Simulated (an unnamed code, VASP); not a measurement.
**TaN: VASP beside the unnamed code**

```
CELL_PARAMETERS angstrom
0.00000 2.17900 2.17900
2.17900 0.00000 2.17900
2.17900 2.17900 0.00000
ATOMIC_POSITIONS crystal
Ta 0.50000 0.50000 0.50000
N 0.00000 0.00000 0.00000
```

Alike in both runs: task single point; functional PBE-based global hybrid with a share of 0.5 of exact exchange; k mesh 6 × 6 × 6; occupations fermi-dirac, width 0.05 eV; no spin polarisation.

|  | VASP | unnamed code |
| --- | --- | --- |
| version | VASP 6.6.1 | unnamed code |
| potentials or method | VASP PAW PBE potentials, release 64 (Ta_pv, N) | unnamed-code PAW |
| plane-wave cutoff (eV) | 520 | 420 |
| valence electrons in the cell | 16 | 18 |

|  | VASP | unnamed code | unnamed code less VASP |
| --- | --- | --- | --- |
| gap on the k mesh at the Fermi level (eV) | none | none | - |
| pressure (GPa) | -3.3 | -1.7 | +1.57 |

VASP's potentials were made for PBE, not for PBE-based global hybrid. A gap of «none» marks a metal or a gap that the smearing closes. VASP's potentials hold 16 valence electrons a cell and the unnamed code's 18, so a difference there can come from the potentials and not from the codes.

The k mesh is coarse, so the values compare programs but aren't converged. Spin-orbit coupling is off throughout.

Cost of the runs:

- unnamed code: 21 s of wall time on 2 threads of an Intel Xeon Platinum 8259CL (Skylake/Cascade Lake), started by `dft run input.yaml --threads 2 --pin off --max-ram 5632MiB --backend cpu --events-out ev --progress --plain --runs-dir out`.

Each run was timed once on a shared host, so it is rough. A time includes anything else that the run computed. The unnamed code was a development build.
